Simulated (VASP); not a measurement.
# AgCl (Cmcm) in VASP: a series of runs, part 2 of 2

VASP 6.6.1. Earlier steps stand in the parts before.

**4. Electric field gradients, PBE (equal xx and yy strain of +2 %)**

File INCAR:

```
SYSTEM = AgCl
ALGO = Normal
EDIFF = 1E-8
ENCUT = 520
GGA = PE
ISIF = 2
ISMEAR = -1
LASPH = .TRUE.
LCHARG = .FALSE.
LEFG = .TRUE.
LREAL = .FALSE.
LWAVE = .FALSE.
NBANDS = 26
NELM = 100
PREC = Accurate
SIGMA = 0.03
```

File KPOINTS:

```
k-points
0
G
  9 9 8
  0 0 0
```

File POSCAR:

```
AgCl
1.0
    1.9083278971     -5.6677271405      0.0000000000
    1.9083278971      5.6677271405      0.0000000000
    0.0000000000      0.0000000000      3.9240373500
Ag Cl
2 2
Direct
    0.3965554000      0.6034446000      0.7500000000
    0.6034446000      0.3965554000      0.2500000000
    0.8654487300      0.1345512700      0.2500000000
    0.1345512700      0.8654487300      0.7500000000
```

Potentials or basis: VASP PAW PBE potentials, release 64 (Ag, Cl).

Command:

```bash
cat potpaw_PBE.64/Ag/POTCAR potpaw_PBE.64/Cl/POTCAR > POTCAR
mpirun -np 1 vasp_std > vasp.out
```

OUTCAR:

```text
SYSTEM = AgCl
   EDIFF = 1E-8
   ENCUT = 520
   GGA = PE
   ISIF = 2
   ISMEAR = -1
   LASPH = .TRUE.
   LREAL = .FALSE.
   NELM = 100
   PREC = Accurate

 ion  position               nearest neighbor table
   1  0.397  0.603  0.750-   3 2.76   3 2.76   3 2.76   3 2.76   4 2.97   2 3.06   2 3.06
   2  0.603  0.397  0.250-   4 2.76   4 2.76   4 2.76   4 2.76   3 2.97   1 3.06   1 3.06
   3  0.865  0.135  0.250-   1 2.76   1 2.76   1 2.76   1 2.76   2 2.97
   4  0.135  0.865  0.750-   2 2.76   2 2.76   2 2.76   2 2.76   1 2.97

  LATTYP: Found a base centered orthorhombic cell.
 ALAT       =     3.8166557942
 B/A-ratio  =     2.9699964818
 C/A-ratio  =     1.0281349856

  Lattice vectors:

 A1 = (   1.9083278971,  -5.6677271405,   0.0000000000)
 A2 = (   1.9083278971,   5.6677271405,   0.0000000000)
 A3 = (   0.0000000000,   0.0000000000,   3.9240373500)

Analysis of symmetry for initial positions (statically):
=====================================================================
 Subroutine PRICEL returns:
 Original cell was already a primitive cell.

 Routine SETGRP: Setting up the symmetry group for a
 base centered orthorhombic supercell.

 Subroutine GETGRP returns: Found  8 space group operations
 (whereof  4 operations were pure point group operations)
 out of a pool of  8 trial point group operations.

The static configuration has the point symmetry C_2h.
 The point group associated with its full space group is D_2h.

Analysis of symmetry for dynamics (positions and initial velocities):
=====================================================================
 Subroutine PRICEL returns:
 Original cell was already a primitive cell.
[... 174 lines left out ...]
      5       0.6623      2.00000
      6       0.7873      2.00000
[... 685 lines left out ...]
     25      14.0443      0.00000
     26      15.0658      0.00000

 [... further k-points ...]
[... 5 lines left out ...]
  --------------------------------------------------------------------------------------
  -------------------------------------------------------------------------------------
  Total       -0.3598156      0.1047686     -0.2277354      0.0000000      0.0000000      0.0000000
  in kB       -6.7914964      1.9775016     -4.2984907      0.0000000      0.0000000      0.0000000
  external PRESSURE =      -3.0374952 kB  Pullay stress =       0.0000000 kB

 VOLUME and BASIS-vectors are now :
 -----------------------------------------------------------------------------
  energy-cutoff  :      520.00
  volume of cell :       84.88
      direct lattice vectors                 reciprocal lattice vectors
     1.908327897 -5.667727141  0.000000000     0.262009480 -0.088218785  0.000000000
     1.908327897  5.667727141  0.000000000     0.262009480  0.088218785  0.000000000
     0.000000000  0.000000000  3.924037350     0.000000000  0.000000000  0.254839572

 POSITION                                       TOTAL-FORCE (eV/Angst)
 -----------------------------------------------------------------------------------
      1.90833      1.17259      2.94303         0.000000      0.037328     -0.000000
      1.90833     -1.17259      0.98101         0.000000     -0.037328      0.000000
      1.90833     -4.14253      0.98101         0.000000     -0.019807     -0.000000
      1.90833      4.14253      2.94303         0.000000      0.019807     -0.000000
 -----------------------------------------------------------------------------------
    total drift:                                0.000000     -0.000000      0.000000

  FREE ENERGIE OF THE ION-ELECTRON SYSTEM (eV)
  ---------------------------------------------------
  free  energy   TOTEN  =       -10.6618263441 eV

  energy  without entropy=      -10.6618243501  energy(sigma->0) =      -10.66182535

 Electric field gradients (V/A^2)
---------------------------------------------------------------------
 ion       V_xx      V_yy      V_zz      V_xy      V_xz      V_yz
---------------------------------------------------------------------
   1     -25.397    52.677   -27.281     0.000     0.000    -0.000
   2     -25.397    52.677   -27.281    -0.000     0.000     0.000
   3      40.256   -57.713    17.457     0.000    -0.000    -0.000
   4      40.256   -57.713    17.457     0.000     0.000    -0.000
---------------------------------------------------------------------

 Electric field gradients after diagonalization (V/A^2)
 (convention: |V_zz| > |V_xx| > |V_yy|)
----------------------------------------------------------------------
 ion       V_xx      V_yy      V_zz     asymmetry (V_yy - V_xx)/ V_zz
----------------------------------------------------------------------
   1     -27.281   -25.397    52.677       0.036
   2     -27.281   -25.397    52.677       0.036
   3      40.256    17.457   -57.713       0.395
   4      40.256    17.457   -57.713       0.395
----------------------------------------------------------------------

           NMR quadrupolar parameters

 Cq : quadrupolar parameter    Cq=e*Q*V_zz/h
 eta: asymmetry parameters     (V_yy - V_xx)/ V_zz
 Q  : nuclear electric quadrupole moment in mb (millibarn)
----------------------------------------------------------------------
 ion       Cq(MHz)       eta       Q (mb)
----------------------------------------------------------------------
   1       0.127       0.036       1.000
   2       0.127       0.036       1.000
   3      -0.140       0.395       1.000
   4      -0.140       0.395       1.000
----------------------------------------------------------------------
```

stdout:

```text
POSCAR found type information on POSCAR AgCl
 POSCAR found :  2 types and       4 ions
 scaLAPACK will be used
 LDA part: xc-table for (Slater+PW92), standard interpolation
 POSCAR, INCAR and KPOINTS ok, starting setup
 FFT: planning ... GRIDC
 FFT: planning ... GRID_SOFT
 FFT: planning ... GRID
 WAVECAR not read
 entering main loop
ion   1

ion   2

ion   3

ion   4
```

It took 5 min on 1 thread of Intel Xeon Platinum 8259CL at 2.50GHz (Skylake/Cascade Lake), shared host; peak memory 0.39 GiB.

Results:

```yaml
Free_energy: -10.6618 eV
Pressure: -0.3 GPa
Largest_force: 0.037 eV/Å
Band_gap_on_the_k_mesh: 0.49 eV (least direct gap 1.92 eV)
Largest_electric_field_gradient_by_atom: Ag +52.7; Cl -57.7 V/Å²
```

Forces on the atoms (eV/Å):
```
Ag   0.000  0.037  0.000
Ag   0.000 -0.037  0.000
Cl   0.000 -0.020  0.000
Cl   0.000  0.020  0.000
```

Stress tensor (GPa, compression positive):
```
-0.68  0.00  0.00
 0.00  0.20  0.00
 0.00  0.00 -0.43
```

Electric field gradients, principal values (V/Å²):
```csv
atom,least,middle,greatest (by size)
1 Ag,-25.397,-27.281,52.677
2 Ag,-25.397,-27.281,52.677
3 Cl,17.457,40.256,-57.713
4 Cl,17.457,40.256,-57.713
```

Caveat: the cell differs from its parent crystal (equal xx and yy strain of +2 %); semilocal functionals underestimate gaps, and a narrow one can read as zero; without QUAD_EFG the Cq values of the log hold for a quadrupole moment of 1 mb, not for the nuclei.
